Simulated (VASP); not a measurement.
# MgCd4S3 (P3m1) in VASP: a series of runs

Runs on MgCd4S3. Level: PBE. Tasks: relaxation of cell and atoms.

Program: VASP 6.6.1. These are calculated values, not measurements. Logs are shortened: lines on timing, memory, paths and dates and some standing lists are left out, and cuts for length are marked.

## Step 1: The cell of the first run

Symmetry: P3m1, No. 156, trigonal system. The conventional cell has a = 4.120 Å, b = 4.120 Å, c = 12.900 Å, α = 90.00°, β = 90.00°, γ = 120.00°. Within 3.3 Å of Mg (site symmetry 3m) lie 4 S at 2.48 to 2.53 Å. Cd (site symmetry 3m) has 1 S at 2.48 Å and 4 Cd at 2.80 to 2.93 Å within 3.3 Å. Within 3.3 Å of Cd (site symmetry 3m) lie 4 S at 2.49 to 2.52 Å. Cd (site symmetry 3m) has 3 S at 2.52 Å and 4 Cd at 2.78 to 2.93 Å within 3.3 Å. Within 3.7 Å of Cd (site symmetry 3m) lie 6 Cd at 2.78 to 2.80 Å and 3 S at 3.30 Å. Within 3.3 Å of S (site symmetry 3m) lie 1 Cd at 2.48 Å and 3 Mg at 2.53 Å. Within 3.3 Å of S (site symmetry 3m) lie 1 Mg at 2.48 Å and 3 Cd at 2.52 Å. Within 3.3 Å of S (site symmetry 3m) lie 7 Cd at 2.49 to 3.30 Å.

## Step 2: Relaxation of cell and atoms, PBE

INCAR

```
PREC = Accurate ; ENCUT = 600
EDIFF = 1E-7 ; ISMEAR = 0
SIGMA = 0.2 ; LREAL = F
LASPH = T ; NELM = 120
ALGO = Normal ; ISIF = 3
LWAVE = F ; LCHARG = F
GGA = PE ; IBRION = 2
NSW = 36 ; EDIFFG = -0.08
GGA_COMPAT = F ; NELMIN = 4
```

KPOINTS

```
regular mesh
0
Gamma
  5 5 2
```

POSCAR

```
MgCd4S3
1.0
    4.1200000000      0.0000000000      0.0000000000
   -2.0600000000      3.5680246600      0.0000000000
    0.0000000000      0.0000000000     12.9000000000
Mg Cd S
1 4 3
Direct
    0.3333333300      0.6666666700      0.2580000000
    0.0000000000      0.0000000000      0.0000000000
    0.6666666700      0.3333333300      0.5150000000
    0.0000000000      0.0000000000      0.7730000000
    0.3333333300      0.6666666700      0.8850000000
    0.0000000000      0.0000000000      0.1920000000
    0.3333333300      0.6666666700      0.4500000000
    0.6666666700      0.3333333300      0.7080000000
```

Potentials or basis: VASP PAW PBE potentials, release 64 (Mg, Cd, S).

On the command line:

```bash
$ cat potpaw_PBE.64/Mg/POTCAR potpaw_PBE.64/Cd/POTCAR potpaw_PBE.64/S/POTCAR > POTCAR
$ mpirun -np 1 vasp_std > vasp.out
```

OUTCAR:

```text
PREC = Accurate
   ENCUT = 600
   EDIFF = 1E-7
   ISMEAR = 0
   LREAL = F
   LASPH = T
   NELM = 120
   ISIF = 3
   GGA = PE
   IBRION = 2
   NSW = 36
   EDIFFG = -0.08
   NELMIN = 4

 ion  position               nearest neighbor table
   1  0.333  0.667  0.258-   7 2.48   6 2.53   6 2.53   6 2.53
   2  0.000  0.000  0.000-   6 2.48   5 2.80   5 2.80   5 2.80   4 2.93
   3  0.667  0.333  0.515-   8 2.49   7 2.52   7 2.52   7 2.52
   4  0.000  0.000  0.773-   8 2.52   8 2.52   8 2.52   5 2.78   5 2.78   5 2.78   2 2.93
   5  0.333  0.667  0.885-   4 2.78   4 2.78   4 2.78   2 2.80   2 2.80   2 2.80
   6  0.000  0.000  0.192-   2 2.48   1 2.53   1 2.53   1 2.53
   7  0.333  0.667  0.450-   1 2.48   3 2.52   3 2.52   3 2.52
   8  0.667  0.333  0.708-   3 2.49   4 2.52   4 2.52   4 2.52

  LATTYP: Found a hexagonal cell.
 ALAT       =     4.1200000000
 C/A-ratio  =     3.1310679612

  Lattice vectors:

 A1 = (   4.1200000000,   0.0000000000,   0.0000000000)
 A2 = (  -2.0600000000,   3.5680246600,   0.0000000000)
 A3 = (   0.0000000000,   0.0000000000,  12.9000000000)

Analysis of symmetry for initial positions (statically):
=====================================================================
 Subroutine PRICEL returns:
 Original cell was already a primitive cell.

 Routine SETGRP: Setting up the symmetry group for a
 hexagonal supercell.

 Subroutine GETGRP returns: Found  6 space group operations
 (whereof  6 operations were pure point group operations)
 out of a pool of 24 trial point group operations.

The static configuration has the point symmetry C_3v.

Analysis of symmetry for dynamics (positions and initial velocities):
=====================================================================
 Subroutine PRICEL returns:
 Original cell was already a primitive cell.

 Routine SETGRP: Setting up the symmetry group for a
 hexagonal supercell.

 Subroutine GETGRP returns: Found  6 space group operations
 (whereof  6 operations were pure point group operations)
 out of a pool of 24 trial point group operations.

The dynamic configuration has the point symmetry C_3v.

 Subroutine INISYM returns: Found  6 space group operations
 (whereof  6 operations are pure point group operations),
 and found     1 'primitive' translations

----------------------------------------------------------------------------------------

                                     Primitive cell

  volume of cell :     189.6334

  direct lattice vectors                    reciprocal lattice vectors
     4.120000000  0.000000000  0.000000000     0.242718447  0.140133561  0.000000000
    -2.060000000  3.568024660  0.000000000     0.000000000  0.280267121  0.000000000
     0.000000000  0.000000000 12.900000000     0.000000000  0.000000000  0.077519380

  length of vectors
     4.120000000  4.119999997 12.900000000     0.280267121  0.280267121  0.077519380

  position of ions in fractional coordinates (direct lattice)
     0.333333330  0.666666670  0.258000000
     0.000000000  0.000000000  0.000000000
     0.666666670  0.333333330  0.515000000
     0.000000000  0.000000000  0.773000000
     0.333333330  0.666666670  0.885000000
     0.000000000  0.000000000  0.192000000
     0.333333330  0.666666670  0.450000000
     0.666666670  0.333333330  0.708000000

  ion indices of the primitive-cell ions
   primitive index   ion index
                 1           1
                 2           2
                 3           3
                 4           4
                 5           5
                 6           6
                 7           7
                 8           8

----------------------------------------------------------------------------------------

 KPOINTS: regular mesh

Automatic generation of k-mesh.
 Grid dimensions read from file:
 generate k-points for:    5    5    2

 Generating k-lattice:

  Cartesian coordinates                     Fractional coordinates (reciprocal lattice)
     0.048543689  0.028026712  0.000000000     0.200000000 -0.000000000  0.000000000
     0.000000000  0.056053424  0.000000000     0.000000000  0.200000000  0.000000000
     0.000000000  0.000000000  0.038759690     0.000000000  0.000000000  0.500000000

  Length of vectors
     0.056053424  0.056053424  0.038759690

  Shift w.r.t. Gamma in fractional coordinates (k-lattice)
     0.000000000  0.000000000  0.000000000

 Subroutine IBZKPT returns following result:
 ===========================================

 Found     10 irreducible k-points:

 Following reciprocal coordinates:
            Coordinates               Weight
  0.000000  0.000000  0.000000      1.000000
  0.200000  0.000000  0.000000      6.000000
  0.400000  0.000000  0.000000      6.000000
  0.200000  0.200000  0.000000      6.000000
  0.400000  0.200000  0.000000      6.000000
  0.000000  0.000000  0.500000      1.000000
  0.200000  0.000000  0.500000      6.000000
  0.400000  0.000000  0.500000      6.000000
  0.200000  0.200000  0.500000      6.000000
  0.400000  0.200000  0.500000      6.000000
   k-points           NKPTS =     10   k-points in BZ     NKDIM =     10   number of bands    NBANDS=     40
   number of dos      NEDOS =    301   number of ions     NIONS =      8
   total plane-waves  NPLWV = 139968
   dimension x,y,z NGX =    36 NGY =   36 NGZ =  108
   dimension x,y,z NGXF=    72 NGYF=   72 NGZF=  216
   ions per type =               1   4   3
   NGX,Y,Z   is equivalent  to a cutoff of  14.53, 14.53, 13.92 a.u.
   NGXF,Y,Z  is equivalent  to a cutoff of  29.05, 29.05, 27.84 a.u.
 SYSTEM =  unknown system
   PREC   = accura    normal or accurate (medium, high low for compatibility)
   ISTART =      0    job   : 0-new  1-cont  2-samecut
   ICHARG =      2    charge: 1-file 2-atom 10-const
   ISPIN  =      1    spin polarized calculation?
   LNONCOLLINEAR =      F non collinear calculations
   LSORBIT =      F    spin-orbit coupling
   LASPH  =      T    aspherical Exc in radial PAW
   ENCUT  =  600.0 eV  44.10 Ry    6.64 a.u.   8.23  8.23 25.76*2*pi/ulx,y,z
   NELM   =    120;   NELMIN=  4; NELMDL= -5     # of ELM steps
   EDIFF  = 0.1E-06   stopping-criterion for ELM
   LREAL  =      F    real-space projection
   EDIFFG = -.8E-01   stopping-criterion for IOM
   NSW    =     36    number of steps for IOM
   IBRION =      2    ionic relax: 0-MD 1-quasi-New 2-CG
   NFREE  =      1    steps in history (QN), initial steepest desc. (CG)
   ISIF   =      3    stress and relaxation
   ISYM   =      2    0-nonsym 1-usesym 2-fastsym
   POTIM  = 0.5000    time-step for ionic-motion
   TEBEG  =    0.0;   TEEND  =   0.0 temperature during run
   PSTRESS=    0.0 pullay stress
   NELECT =      68.0000    total number of electrons
   NUPDOWN=      -1.0000    fix difference up-down
   EMIN   =  10.00;   EMAX   =-10.00  energy-range for DOS
   EFERMI =   0.00;   METHOD = LEGACY
   ISMEAR =     0;   SIGMA  =   0.20  broadening in eV -4-tet -1-fermi 0-gaus
   EFERMI_NEDOS =   21; number of points for ismear=-14 and -15
   IALGO  =     38    algorithm
   IMIX   =      4    mixing-type and parameters
     AMIX     =   0.40;   BMIX     =  1.00
     AMIX_MAG =   1.60;   BMIX_MAG =  1.00
  volume/ion in A,a.u.               =      23.70       159.96
  Fermi-wavevector in a.u.,A,eV,Ry     =   1.163071  2.197885 18.405064  1.352734
  Thomas-Fermi vector in A             =   2.299625
   LORBIT       =      0    0 simple, 1 ext, 2 COOP (PROOUT), +10 PAW based schemes
   GGA     = PE    functional components
   LHFCALC =     F    Hartree Fock is set to
   AEXX    =    0.0000 exact exchange contribution
   IVDW    =     0    specifies the selected vdW correction
   LEPSILON=     F    determine dielectric tensor
   LRPA    =     F    only Hartree local field effects (RPA)
 conjugate gradient relaxation of ions
 non-spin polarized calculation
 Gauss-broadening in eV      SIGMA  =   0.20
  energy-cutoff  :      600.00
  volume of cell :      189.63
 maximum number of plane-waves:      6354
 NGX is ok and might be reduce to    36
   NGX = 17   NGY = 17   NGZ = 51

--------------------------------------- Ionic step        1  -------------------------------------------

 number of electron      67.9999994 magnetization

 Free energy of the ion-electron system (eV)
  ---------------------------------------------------
  ext. energy  EPLUGINS =         0.00000000
  ---------------------------------------------------
  free energy    TOTEN  =       -20.53013256 eV

  energy without entropy =      -20.51472094  energy(sigma->0) =      -20.52242675

------------------------ aborting loop because EDIFF is reached ----------------------------------------

  FORCE on cell =-STRESS in cart. coord.  units (eV):
  Direction    XX          YY          ZZ          XY          YZ          ZX
  --------------------------------------------------------------------------------------
  -------------------------------------------------------------------------------------
  Total        6.9603340      6.9603340      7.6949577      0.0000000      0.0000000     -0.0000000
  in kB       58.8065758     58.8065757     65.0132749      0.0000000      0.0000000     -0.0000000
  external PRESSURE =      60.8754755 kB  Pullay stress =       0.0000000 kB
[... 107 lines left out ...]
  FREE ENERGIE OF THE ION-ELECTRON SYSTEM (eV)
  ---------------------------------------------------
  free  energy   TOTEN  =       -20.9711503976 eV

  energy  without entropy=      -20.9638533093  energy(sigma->0) =      -20.96750185

[... ionic steps 4 to 9 ...]

--------------------------------------- Ionic step       10  -------------------------------------------

 number of electron      68.0000005 magnetization

------------------------ aborting loop because EDIFF is reached ----------------------------------------

  FORCE on cell =-STRESS in cart. coord.  units (eV):
  Direction    XX          YY          ZZ          XY          YZ          ZX
  --------------------------------------------------------------------------------------
  -------------------------------------------------------------------------------------
  Total       -0.0945979     -0.0945979     -0.0275305      0.0000000      0.0000000     -0.0000000
  in kB       -0.7280328     -0.7280328     -0.2118766      0.0000000      0.0000000     -0.0000000
  external PRESSURE =      -0.5559808 kB  Pullay stress =       0.0000000 kB
[... 69 lines left out ...]
  energy  without entropy=      -21.1714513803  energy(sigma->0) =      -21.18170289

--------------------------------------- Ionic step       12  -------------------------------------------

 number of electron      68.0000011 magnetization

 Free energy of the ion-electron system (eV)
  ---------------------------------------------------
  ext. energy  EPLUGINS =         0.00000000
  ---------------------------------------------------
  free energy    TOTEN  =       -21.19641913 eV

  energy without entropy =      -21.17203467  energy(sigma->0) =      -21.18422690

 E-fermi :   2.3649     XC(G=0):  -8.9528

 val. band max:        2.1747721482   @ k =   0.2000   0.2000   0.5000
 cond. band min:       2.5365214727   @ k =   0.2000   0.2000   0.0000
 fundamental gap:      0.3617493246
 Fermi energy:         2.3649252322

 k-point     1 :       0.0000    0.0000    0.0000
  band No.  band energies     occupation
      1     -11.1005      2.00000
      2     -10.9381      2.00000
      3     -10.7135      2.00000
      4      -7.1974      2.00000
      5      -7.1974      2.00000
      6      -7.0446      2.00000
[... 454 lines left out ...]
  FREE ENERGIE OF THE ION-ELECTRON SYSTEM (eV)
  ---------------------------------------------------
  free  energy   TOTEN  =       -21.1964191299 eV

  energy  without entropy=      -21.1720346736  energy(sigma->0) =      -21.18422690

 reached required accuracy - stopping structural energy minimisation
```

Wall time 13 min (1 thread of Oxide Virtual Turin-like, shared host); peak memory 0.41 GiB.

Results:

| Property | Result |
| --- | --- |
| Free energy | -21.1964 eV |
| Relaxed volume | 25.94 Å³/atom |
| Relaxed cell | a = 4.201 Å, b = 4.201 Å, c = 13.577 Å, α = 90.00°, β = 90.00°, γ = 120.00° |
| Space group after relaxing (to 0.1 Å) | P3m1 (No. 156) |
| Energy gained by relaxing | 83.3 meV/atom |
| Ionic steps | 12 |
| Pressure after relaxing | 0.0 GPa |
| Largest force after relaxing | 0.058 eV/Å |
| Band gap on the k mesh | 0.36 eV (least direct gap 0.37 eV) |

Forces in eV/Å, atoms in the order of the input:
```
Mg   0.000  0.000  0.053
Cd   0.000  0.000 -0.014
Cd   0.000  0.000  0.054
Cd   0.000  0.000  0.012
Cd   0.000  0.000 -0.050
S    0.000  0.000  0.046
S    0.000  0.000 -0.058
S    0.000  0.000 -0.043
```

Stress tensor (GPa, compression positive):
```
-0.07  0.00  0.00
 0.00 -0.07  0.00
 0.00  0.00  0.24
```

Step by step:
```
step  energy change (eV)  largest force (eV/Å)  pressure (GPa)  volume (Å³)
   1              0.0000                1.0274            6.09       189.63
   2             -0.4330                0.5316           -1.15       215.44
   3             -0.4410                0.5801           -0.44       211.89
   4             -0.4884                0.4865           -0.33       210.96
   5             -0.5847                0.3817            0.11       208.19
   6             -0.5591                0.7528            1.53       202.72
   7             -0.6104                0.4754            0.60       205.96
   8             -0.6462                0.2470           -0.05       208.44
   9             -0.6513                0.2033           -0.38       209.88
  10             -0.6601                0.1479           -0.06       208.18
  11             -0.6618                0.1368            0.16       207.08
  12             -0.6663                0.0579            0.03       207.48
```

Final structure:
```
CELL_PARAMETERS angstrom
4.20066 0.00000 0.00000
-2.10033 3.63788 0.00000
0.00000 0.00000 13.57731
ATOMIC_POSITIONS crystal
Mg 0.33333 0.66667 0.25691
Cd 0.00000 0.00000 0.01739
Cd 0.66667 0.33333 0.50137
Cd 0.00000 0.00000 0.76306
Cd 0.33333 0.66667 0.90692
S 0.00000 0.00000 0.20591
S 0.33333 0.66667 0.43798
S 0.66667 0.33333 0.69146
```

Caveat: the relaxation stopped at a loose force limit of 0.08 eV/Å, so its end isn't a converged minimum.

## Step 3: Relaxation of cell and atoms, PBE

This run uses another cell than the first one, of 25.21 Å³/atom.

INCAR

```
SYSTEM = MgCd4S3
ALGO = Normal
EDIFF = 1E-7
EDIFFG = -0.08
ENCUT = 600
GGA = PE
GGA_COMPAT = .False.
IBRION = 2
ISIF = 3
ISMEAR = 0
LASPH = .True.
LCHARG = .False.
LREAL = .False.
LWAVE = .False.
NELM = 120
NELMIN = 4
NSW = 36
PREC = Accurate
SIGMA = 0.2
```

KPOINTS

```
k-points
0
Gamma
  5 5 2
  0 0 0
```

POSCAR

```
MgCd4S3
1.0
    4.1405993300      0.0000000000      0.0000000000
   -2.0702996700      3.5858642100      0.0000000000
    0.0000000000      0.0000000000     13.5855017200
Mg Cd S
1 4 3
Direct
    0.0000000000      0.0000000000      0.2480050000
    0.0000000000      0.0000000000      0.0588070000
    0.0000000000      0.0000000000      0.5635539900
    0.3333333300      0.6666666700      0.3173959900
    0.3333333300      0.6666666700      0.8112329800
    0.0000000000      0.0000000000      0.7494779800
    0.3333333300      0.6666666700      0.9970440300
    0.3333333300      0.6666666700      0.5024849800
```

Potentials or basis: VASP PAW PBE potentials, release 64 (Mg, Cd, S).

On the command line:

```bash
$ cat potpaw_PBE.64/Mg/POTCAR potpaw_PBE.64/Cd/POTCAR potpaw_PBE.64/S/POTCAR > POTCAR
$ mpirun -np 1 vasp_std > vasp.out
```

Wall time 17 min (1 thread of Oxide Virtual Turin-like, shared host); peak memory 0.42 GiB.

Results (log left out):

| Item | Value |
| --- | --- |
| Free energy | -19.6215 eV |
| Relaxed volume | 28.31 Å³/atom |
| Relaxed cell | a = 4.134 Å, b = 4.134 Å, c = 15.303 Å, α = 90.00°, β = 90.00°, γ = 120.00° |
| Space group after relaxing (to 0.1 Å) | P3m1 (No. 156) |
| Energy gained by relaxing | 142.9 meV/atom |
| Ionic steps | 15 |
| Pressure after relaxing | 0.1 GPa |
| Largest force after relaxing | 0.062 eV/Å |
| Band gap on the k mesh | 0.30 eV (least direct gap 0.70 eV) |

Forces in eV/Å, atoms in the order of the input:
```
Mg   0.000  0.000  0.062
Cd   0.000  0.000  0.024
Cd   0.000  0.000 -0.012
Cd   0.000  0.000 -0.019
Cd   0.000  0.000  0.031
S    0.000  0.000 -0.036
S    0.000  0.000 -0.022
S    0.000  0.000 -0.028
```

Step by step:
```tsv
step	energy change (eV)	largest force (eV/Å)	pressure (GPa)	volume (Å³)
1	0.0000	0.8738	5.95	201.71
2	-0.5242	0.9398	-0.54	230.27
3	-0.5243	0.9398	-0.49	229.95
4	-0.6180	0.8311	-0.45	229.68
5	-0.8375	0.5966	-0.26	228.80
6	-0.8299	1.3971	0.76	226.77
7	-0.9216	0.8652	0.08	227.90
8	-1.0160	0.7544	-0.08	228.17
9	-1.0840	0.4827	-0.18	228.51
10	-1.0858	0.4717	-0.18	228.56
11	-1.1267	0.2945	0.07	227.01
12	-1.1284	0.3249	0.14	226.64
13	-1.1416	0.0929	-0.10	227.60
14	-1.1418	0.0900	-0.13	227.75
15	-1.1430	0.0618	0.07	226.48
```

Final structure:
```cif
data_structure
_symmetry_space_group_name_H-M 'P 1'
_symmetry_Int_Tables_number 1
_cell_length_a 4.1339
_cell_length_b 4.1339
_cell_length_c 15.3027
_cell_angle_alpha 90.000
_cell_angle_beta 90.000
_cell_angle_gamma 120.000
_cell_volume 226.48
loop_
_atom_site_label
_atom_site_type_symbol
_atom_site_fract_x
_atom_site_fract_y
_atom_site_fract_z
_atom_site_occupancy
Mg1 Mg 0.00000 0.00000 0.22519 1
Cd1 Cd 0.00000 0.00000 0.03753 1
Cd2 Cd 0.00000 0.00000 0.58191 1
Cd3 Cd 0.33333 0.66667 0.35137 1
Cd4 Cd 0.33333 0.66667 0.80779 1
S1 S 0.00000 0.00000 0.74852 1
S2 S 0.33333 0.66667 0.97485 1
S3 S 0.33333 0.66667 0.52082 1
```

Levels at points of the mesh, in eV from the valence-band top:
| k point | band 30 | band 31 | band 32 | band 33 | band 34 | band 35 | band 36 | band 37 | band 38 | band 39 |
| --- | --- | --- | --- | --- | --- | --- | --- | --- | --- | --- |
| (0.00, 0.00, 0.00) | -1.10 | -1.10 | -0.84 | -0.84 | -0.24 | 0.56 | 2.13 | 2.25 | 3.77 | 5.45 |
| (0.00, 0.00, 0.50) | -1.10 | -1.10 | -1.00 | -0.84 | -0.84 | 1.38 | 1.65 | 2.27 | 3.73 | 5.46 |

Caveat: the relaxation stopped at a loose force limit of 0.08 eV/Å, so its end isn't a converged minimum.
